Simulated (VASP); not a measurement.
# Zr3Si2 (P-3m1) in VASP: further runs, part 2 of 2

VASP 6.6.1. The steps go on from the part before.

## 4. Relaxation of cell and atoms, PBE

INCAR reads:

```
PREC = Accurate
ENCUT = 600
EDIFF = 1E-6
ISMEAR = 0
SIGMA = 0.1
LREAL = False
LASPH = True
NELM = 100
ALGO = Fast
ISIF = 3
LWAVE = False
LCHARG = False
GGA = PE
IBRION = 2
NSW = 90
EDIFFG = -0.04
```

KPOINTS reads:

```
Automatic mesh
0
Gamma
  6 6 4
```

POSCAR reads:

```
Zr3Si2
1.0
    4.1564876000      0.0000000000      0.0000000000
   -2.0782438000      3.5996238500      0.0000000000
    0.0000000000      0.0000000000      5.1694675900
Zr Si
3 2
Direct
    0.6666666700      0.3333333300      0.8065447200
    0.3333333300      0.6666666700      0.1934552800
    0.0000000000      0.0000000000      0.0000000000
    0.6666666700      0.3333333300      0.3216702000
    0.3333333300      0.6666666700      0.6783298000
```

Potentials or basis: VASP PAW PBE potentials, release 64 (Zr_sv, Si).

Launch:

```
$ cat potpaw_PBE.64/Zr_sv/POTCAR potpaw_PBE.64/Si/POTCAR > POTCAR
$ mpirun -np 1 vasp_std > vasp.out
```

OUTCAR:

```text
PREC = Accurate
   ENCUT = 600
   EDIFF = 1E-6
   ISMEAR = 0
   LREAL = False
   LASPH = True
   NELM = 100
   ISIF = 3
   GGA = PE
   IBRION = 2
   NSW = 90
   EDIFFG = -0.04

 ion  position               nearest neighbor table
   1  0.667  0.333  0.807-   5 2.49   5 2.49   5 2.49   4 2.51   3 2.60   3 2.60   3 2.60   4 2.66
                             2 3.12   2 3.12   2 3.12
   2  0.333  0.667  0.193-   4 2.49   4 2.49   4 2.49   5 2.51   3 2.60   3 2.60   3 2.60   5 2.66
                             1 3.12   1 3.12   1 3.12
   3  0.000  0.000  0.000-   1 2.60   2 2.60   2 2.60   1 2.60   1 2.60   2 2.60   4 2.92   5 2.92
                             4 2.92   5 2.92   4 2.92   5 2.92
   4  0.667  0.333  0.322-   2 2.49   2 2.49   2 2.49   1 2.51   1 2.66   3 2.92   3 2.92   3 2.92
                             5 3.03   5 3.03   5 3.03
   5  0.333  0.667  0.678-   1 2.49   1 2.49   1 2.49   2 2.51   2 2.66   3 2.92   3 2.92   3 2.92
[... 1710 lines left out ...]
  ---------------------------------------------------
  free  energy   TOTEN  =       -36.9372887046 eV

  energy  without entropy=      -36.9234823435  energy(sigma->0) =      -36.93038552

[... ionic steps 4 to 13 ...]

--------------------------------------- Ionic step       14  -------------------------------------------

 number of electron      43.9999997 magnetization

------------------------ aborting loop because EDIFF is reached ----------------------------------------
[... 73 lines left out ...]
--------------------------------------- Ionic step       16  -------------------------------------------

 number of electron      43.9999998 magnetization

 Free energy of the ion-electron system (eV)
  ---------------------------------------------------
  ext. energy  EPLUGINS =         0.00000000
  ---------------------------------------------------
  free energy    TOTEN  =       -38.77529609 eV

  energy without entropy =      -38.76181006  energy(sigma->0) =      -38.76855308

 E-fermi :   8.3722     XC(G=0): -10.6916

 val. band max:        8.3591433355   @ k =   0.1667   0.1667   0.0000
 cond. band min:       8.3840398978   @ k =   0.3333   0.3333   0.5000
 fundamental gap:      0.0248965623
 Fermi energy:         8.3722162008
[... 726 lines left out ...]
  FREE ENERGIE OF THE ION-ELECTRON SYSTEM (eV)
  ---------------------------------------------------
  free  energy   TOTEN  =       -38.7752960917 eV

  energy  without entropy=      -38.7618100592  energy(sigma->0) =      -38.76855308

 reached required accuracy - stopping structural energy minimisation
```

OSZICAR:

```text
N       E                     dE             d eps       ncg     rms          rms(c)
DAV:   1     0.459011924145E+03    0.45901E+03   -0.25647E+04  1248   0.188E+03
DAV:   2     0.576124754614E+01   -0.45325E+03   -0.44708E+03  1390   0.485E+02
DAV:   3    -0.316608481838E+02   -0.37422E+02   -0.36554E+02  2208   0.103E+02
[... 363 lines left out ...]
RMM:   4    -0.387752820090E+02   -0.32569E-04   -0.50065E-04  1854   0.957E-02    0.164E-02
RMM:   5    -0.387752888557E+02   -0.68467E-05   -0.13328E-04  1890   0.465E-02    0.123E-02
RMM:   6    -0.387752922048E+02   -0.33491E-05   -0.54364E-05  1793   0.290E-02    0.339E-03
RMM:   7    -0.387752947390E+02   -0.25342E-05   -0.27638E-05  1552   0.169E-02    0.196E-03
RMM:   8    -0.387752955572E+02   -0.81828E-06   -0.10834E-05  1161   0.112E-02    0.643E-04
RMM:   9    -0.387752960917E+02   -0.53443E-06   -0.63483E-06   988   0.860E-03
  16 F= -.38775296E+02 E0= -.38768553E+02  d E =-.165281E-02
```

Run time: 50 min. Hardware: 1 thread of Intel Xeon 8259CL, shared host; peak memory 0.27 GiB.

What came out:

```
Free energy                           : -38.7753 eV
Relaxed volume                        : 20.94 Å³/atom
Relaxed cell                          : a = 4.694 Å, b = 4.694 Å, c = 5.485 Å, α = 90.00°, β = 90.00°, γ = 120.00°
Space group after relaxing (to 0.1 Å) : P-3m1 (No. 164)
Energy gained by relaxing             : 1227.6 meV/atom
Ionic steps                           : 16
Pressure after relaxing               : -0.1 GPa
Largest force after relaxing          : 0.037 eV/Å
Band gap on the k mesh                : zero (bands 22 and 23 overlap by 0.75 eV)
```

Forces on the atoms (eV/Å):
```
Zr   0.000  0.000 -0.037
Zr   0.000  0.000  0.037
Zr   0.000  0.000  0.000
Si   0.000  0.000  0.020
Si   0.000  0.000 -0.020
```

The path:
```csv
step,energy change (eV),largest force (eV/Å),pressure (GPa),volume (Å³)
1,0.0000,2.2098,55.08,77.34
2,-0.4339,1.6717,-17.88,153.13
3,-4.2999,2.3065,-1.09,107.84
4,-4.8909,1.8759,-1.36,108.06
5,-5.1430,1.4092,-0.82,108.07
6,-5.5719,1.4496,-0.50,106.96
7,-5.9469,1.3046,0.83,104.97
8,-5.9604,1.2821,1.26,104.51
9,-6.1165,0.1838,-2.03,106.88
10,-6.1165,0.1969,-1.99,106.84
11,-6.1237,0.1609,1.93,102.89
12,-6.1342,0.1031,0.16,104.58
13,-6.1361,0.0806,0.03,104.62
14,-6.1362,0.0907,0.00,104.63
15,-6.1371,0.0547,-0.03,104.64
16,-6.1379,0.0372,-0.10,104.68
```

Final structure:
```
CELL_PARAMETERS angstrom
4.69422 0.00000 0.00000
-2.34711 4.06532 0.00000
0.00000 0.00000 5.48526
ATOMIC_POSITIONS crystal
Zr 0.66667 0.33333 0.71832
Zr 0.33333 0.66667 0.28168
Zr 0.00000 0.00000 0.00000
Si 0.66667 0.33333 0.22310
Si 0.33333 0.66667 0.77690
```

Caveat: the volume moved by over 15 % at a fixed basis, so the end points are rough.

## 5. Single point, PBE

This run uses another cell than the first one, of 20.86 Å³/atom.

INCAR reads:

```
SYSTEM = Zr3Si2
PREC = Accurate
ENCUT = 520
EDIFF = 1E-6
ISMEAR = 0
SIGMA = 0.1
LREAL = .FALSE.
LASPH = .TRUE.
NELM = 80
ALGO = Fast
ISIF = 2
LWAVE = .FALSE.
LCHARG = .FALSE.
GGA = PE
NBANDS = 30
```

KPOINTS reads:

```
regular mesh
0
G
  12 12 8
  0 0 0
```

POSCAR reads:

```
Zr3Si2
1.0
    4.6729901228      0.0000000000      0.0000000000
   -2.3364950614      4.0469281580      0.0000000000
    0.0000000000      0.0000000000      5.5155114878
Zr Si
3 2
Direct
    0.6666666667      0.3333333333      0.7097935536
    0.3333333333      0.6666666667      0.2902064464
    0.0000000000      0.0000000000      0.0000000000
    0.6666666667      0.3333333333      0.2190651423
    0.3333333333      0.6666666667      0.7809348577
```

Potentials or basis: VASP PAW PBE potentials, release 64 (Zr_sv, Si).

Launch:

```
$ cat potpaw_PBE.64/Zr_sv/POTCAR potpaw_PBE.64/Si/POTCAR > POTCAR
$ mpirun -np 1 vasp_std > vasp.out
```

OUTCAR:

```text
SYSTEM = Zr3Si2
   PREC = Accurate
   ENCUT = 520
   EDIFF = 1E-6
   ISMEAR = 0
   LREAL = .FALSE.
   LASPH = .TRUE.
   NELM = 80
   ISIF = 2
   GGA = PE

 ion  position               nearest neighbor table
   1  0.667  0.333  0.710-   4 2.71   5 2.73   5 2.73   5 2.73   4 2.81   3 3.14   3 3.14   3 3.14
                             2 3.55   2 3.55   2 3.55
   2  0.333  0.667  0.290-   5 2.71   4 2.73   4 2.73   4 2.73   5 2.81   3 3.14   3 3.14   3 3.14
                             1 3.55   1 3.55   1 3.55
   3  0.000  0.000  0.000-   4 2.96   5 2.96   4 2.96   5 2.96   4 2.96   5 2.96   1 3.14   2 3.14
[... 1003 lines left out ...]
  -------------------------------------------------------------------------------------
  Total        0.0210110      0.0210110      0.0376404      0.0000000     -0.0000000      0.0000000
  in kB        0.3227382      0.3227382      0.5781738      0.0000000     -0.0000000      0.0000000
  external PRESSURE =       0.4078834 kB  Pullay stress =       0.0000000 kB

 VOLUME and BASIS-vectors are now :
 -----------------------------------------------------------------------------
  energy-cutoff  :      520.00
  volume of cell :      104.31
      direct lattice vectors                 reciprocal lattice vectors
     4.672990123  0.000000000  0.000000000     0.213995744  0.123550501  0.000000000
    -2.336495061  4.046928158  0.000000000     0.000000000  0.247101001  0.000000000
     0.000000000  0.000000000  5.515511488     0.000000000  0.000000000  0.181306847

 POSITION                                       TOTAL-FORCE (eV/Angst)
 -----------------------------------------------------------------------------------
      2.33650      1.34898      3.91487         0.000000     -0.000000      0.002695
     -0.00000      2.69795      1.60064        -0.000000      0.000000     -0.002695
      0.00000      0.00000      0.00000        -0.000000      0.000000      0.000000
      2.33650      1.34898      1.20826        -0.000000      0.000000     -0.002159
     -0.00000      2.69795      4.30726        -0.000000     -0.000000      0.002159
 -----------------------------------------------------------------------------------
    total drift:                                0.000000     -0.000000      0.000000

  FREE ENERGIE OF THE ION-ELECTRON SYSTEM (eV)
  ---------------------------------------------------
  free  energy   TOTEN  =       -38.7815590123 eV

  energy  without entropy=      -38.7678873392  energy(sigma->0) =      -38.77472318
```

It took 19 min on 1 thread of Intel Xeon 8259CL, shared host; peak memory 0.46 GiB.

What came out:

| Item | Value |
| --- | --- |
| Free energy | -38.7816 eV |
| Pressure | 0.0 GPa |
| Band gap on the k mesh | zero (bands 22 and 23 overlap by 0.81 eV) |

Forces on the atoms (eV/Å):
```
Zr   0.000  0.000  0.003
Zr   0.000  0.000 -0.003
Zr   0.000  0.000  0.000
Si   0.000  0.000 -0.002
Si   0.000  0.000  0.002
```

Levels at points of the mesh, in eV from the Fermi level:
```tsv
k point	band 20	band 21	band 22	band 23	band 24	band 25
(0.00, 0.00, 0.00)	-1.64	-1.64	0.30	1.27	1.81	1.81
(0.50, 0.00, 0.00)	-1.46	-1.08	-0.60	-0.18	0.67	1.21
(0.00, 0.00, 0.50)	-2.01	-0.98	-0.98	1.51	1.51	1.58
(0.50, 0.00, 0.50)	-1.89	-0.57	-0.53	0.38	1.01	1.14
```

## 6. Single point, PBE, collinear spin

This run uses another cell than the first one, of 20.85 Å³/atom.

INCAR reads:

```
PREC = Accurate
ENCUT = 520
EDIFF = 1E-6
ISMEAR = 0
SIGMA = 0.1
LREAL = False
LASPH = True
NELM = 150
ALGO = Normal
ISIF = 2
LWAVE = False
LCHARG = False
ISPIN = 2
MAGMOM = 1 1 1 0 0
LORBIT = 11
LMAXMIX = 4
GGA = PE
NBANDS = 34
```

KPOINTS reads:

```
regular mesh
0
Gamma
  6 6 4
```

POSCAR reads:

```
Zr3Si2
1.0
    4.6818294036      0.0000000000      0.0000000000
   -2.3409147018      4.0545831997      0.0000000000
    0.0000000000      0.0000000000      5.4916013013
Zr Si
3 2
Direct
    0.6666666667      0.3333333333      0.7154699750
    0.3333333333      0.6666666667      0.2845300250
    0.0000000000      0.0000000000      0.0000000000
    0.6666666667      0.3333333333      0.2222251004
    0.3333333333      0.6666666667      0.7777748996
```

Potentials or basis: VASP PAW PBE potentials, release 64 (Zr_sv, Si).

Launch:

```
$ cat potpaw_PBE.64/Zr_sv/POTCAR potpaw_PBE.64/Si/POTCAR > POTCAR
$ mpirun -np 1 vasp_std > vasp.out
```

Wall time 4.8 min (1 thread of Intel Xeon 8259CL, shared host); peak memory 0.33 GiB.

The run converged. Its results:

```yaml
Free_energy: -38.7855 eV
Pressure: 0.3 GPa
Largest_force: 0.028 eV/Å
Band_gap_on_the_k_mesh: zero (filled and empty bands overlap)
Net_moment: 0.00 μB per cell
Valence_electrons_inside_the_program's_atomic_spheres: Zr 9.85; Si 1.72
```

Forces on the atoms (eV/Å):
```
Zr   0.000  0.000  0.028
Zr   0.000  0.000 -0.028
Zr   0.000  0.000  0.000
Si   0.000  0.000 -0.017
Si   0.000  0.000  0.017
```

Levels at points of the mesh, in eV from the Fermi level:
Spin up:
```tsv
k point	band 20	band 21	band 22	band 23	band 24	band 25
(0.00, 0.00, 0.00)	-1.63	-1.63	0.21	1.33	1.74	1.74
(0.50, 0.00, 0.00)	-1.42	-1.09	-0.64	-0.23	0.70	1.18
(0.00, 0.00, 0.50)	-2.11	-0.98	-0.98	1.57	1.58	1.58
(0.50, 0.00, 0.50)	-1.96	-0.59	-0.55	0.37	0.98	1.17
```
Spin down:
| k point | band 18 | band 19 | band 20 | band 21 | band 22 | band 23 | band 24 | band 25 | band 26 | band 27 |
| --- | --- | --- | --- | --- | --- | --- | --- | --- | --- | --- |
| (0.00, 0.00, 0.00) | -2.04 | -2.04 | -1.63 | -1.63 | 0.21 | 1.33 | 1.74 | 1.74 | 1.89 | 1.89 |
| (0.50, 0.00, 0.00) | -2.01 | -1.69 | -1.42 | -1.09 | -0.64 | -0.23 | 0.70 | 1.18 | 1.43 | 1.49 |
| (0.00, 0.00, 0.50) | -2.23 | -2.23 | -2.11 | -0.98 | -0.98 | 1.57 | 1.58 | 1.58 | 2.15 | 2.87 |
| (0.50, 0.00, 0.50) | -2.18 | -2.17 | -1.96 | -0.59 | -0.55 | 0.37 | 0.98 | 1.17 | 1.46 | 1.79 |

## 7. Summary

| task | spin | cell | k mesh | cutoff (eV) | gap on the mesh (eV) | pressure (GPa) | largest force (eV/Å) |
| --- | --- | --- | --- | --- | --- | --- | --- |
| single point | off | a = 4.156, b = 4.156, c = 5.169 Å, angles 90.0, 90.0, 120.0°, 5 atoms, atomic positions A | 6 × 6 × 4 | 520 | none | 55.1 | 2.21 |
| single point | off | a = 4.682, b = 4.682, c = 5.492 Å, angles 90.0, 90.0, 120.0°, 5 atoms, atomic positions B | 6 × 6 × 4 | 520 | none | 0.3 | 0.03 |
| relaxation of cell and atoms | off | relaxed from a = 4.156, b = 4.156, c = 5.169 Å, angles 90.0, 90.0, 120.0°, 5 atoms, atomic positions A | 6 × 6 × 4 | 600 | none | -0.1 | 0.04 |
| single point | off | a = 4.673, b = 4.673, c = 5.516 Å, angles 90.0, 90.0, 120.0°, 5 atoms, atomic positions C | 12 × 12 × 8 | 520 | none | 0.0 | - |
| single point | collinear | a = 4.682, b = 4.682, c = 5.492 Å, angles 90.0, 90.0, 120.0°, 5 atoms, atomic positions B | 6 × 6 × 4 | 520 | none | 0.3 | 0.03 |

Alike in all rows: level PBE; potentials or basis VASP PAW PBE potentials, release 64 (Zr_sv, Si); smearing gaussian 0.1 eV.

Caveats: the cell stands under pressure (at least some runs); forces of over 1 eV/Å act on the atoms, so gaps and moduli don't describe the material at rest (at least some runs); the volume moved by over 15 % at a fixed basis, so the end points are rough (at least some runs).

Total energies depend on the potentials used, so only differences within one code and one set of settings carry meaning.
